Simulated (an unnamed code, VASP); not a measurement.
**Two plane-wave programs on CsPbCl3**

```xyz
5
Lattice="4.0141 2.3176 3.2773 -4.0141 2.3176 3.2773 0.0000 -4.6351 3.2773" Properties=species:S:1:pos:R:3 pbc="T T T"
Cs    0.0000    0.0000    4.9160
Pb    0.0000    0.0000    0.0000
Cl    2.0069   -3.4760    4.9160
Cl   -4.0137    0.0000    4.9160
Cl    2.0069    3.4760    4.9160
```

Alike in both runs: task single point; functional PBE; k mesh 4 × 4 × 4; no spin polarisation.

|  | VASP | unnamed code |
| --- | --- | --- |
| version | VASP 6.6.1 | unnamed code |
| potentials or method | VASP PAW PBE potentials, release 64 (Cs_sv, Pb_d, Cl) | plane waves, PAW |
| plane-wave cutoff (eV) | 520 | 420 |
| occupations | gaussian, width 0.01 eV | fixed |
| valence electrons in the cell | 44 | 44 |

|  | VASP | unnamed code | unnamed code less VASP |
| --- | --- | --- | --- |
| gap on the k mesh at the Fermi level (eV) | 2.10 | 2.09 | -0.009 |
| pressure (GPa) | 0.7 | 0.8 | +0.05 |

Spin-orbit coupling is off throughout.

Time and hardware:

|  | VASP | unnamed code |
| --- | --- | --- |
| wall time | not given | 4.5 s |
| run on | 1 core | 2 threads |
| processor | Intel Xeon 6975P-C (Granite Rapids) | Arm Neoverse V1 |
| launch command | `mpirun -np 1 vasp_std > vasp.out` | `dft run input.yaml --threads 2 --pin off --max-ram 3686MiB --backend cpu --events-out ev --progress --plain --runs-dir out` |

Each run was timed once on a shared host, so it is rough. A run may also have computed things that aren't shown. The unnamed code was a development build.
